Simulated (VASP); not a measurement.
Wanted: the native input for a VASP 6.6.1 run.

```
Task                   : single point
Functional             : LDA
Potentials or basis    : VASP PAW LDA potentials, release 64 (Zn)
Cutoff                 : 500 eV
k mesh                 : 6 × 6 × 6
Occupations            : fermi-dirac, width 0.15 eV
Spin                   : no spin polarisation
Dipole correction      : no
Further INCAR settings : ALGO = Normal; EDIFF = 1e-06; NBANDS = 25
```

The structure of Zn lies in POSCAR:

```
Zn
1.0
    3.9340000000      0.0000000000      0.0000000000
    0.0000000000      3.9340000000      0.0000000000
    0.0000000000      0.0000000000      3.9340000000
Zn
3
Direct
    0.0000000000      0.5000000000      0.5000000000
    0.5000000000      0.0000000000      0.5000000000
    0.5000000000      0.5000000000      0.0000000000
```

This isn't the form of Zn at room conditions, which is hcp.

One way to write it, as run:

INCAR

```
  PREC = Accurate
  ENCUT = 500
  EDIFF = 1E-6
  ISMEAR = -1
  SIGMA = 0.15
  LREAL = F
  LASPH = T
  NELM = 120
  ALGO = Normal
  ISIF = 2
  LWAVE = F
  LCHARG = F
  NBANDS = 25
  GGA_COMPAT = F
```

KPOINTS

```
Automatic mesh
0
Gamma
  6 6 6
```

Potentials or basis: VASP PAW LDA potentials, release 64 (Zn).

Launch:

```console
$ cat potpaw_LDA.64/Zn/POTCAR > POTCAR
$ mpirun -np 1 vasp_std > vasp.out
```

Results of the run:

| Item | Value |
| --- | --- |
| Pressure | -9.2 GPa |
| Band gap on the k mesh | zero (bands 18 and 19 overlap by 4.09 eV) |

Caveat: the cell stands under tension.

Wall time 25 s on 1 thread of Intel Xeon 8259CL (shared host), peak memory 0.15 GiB.
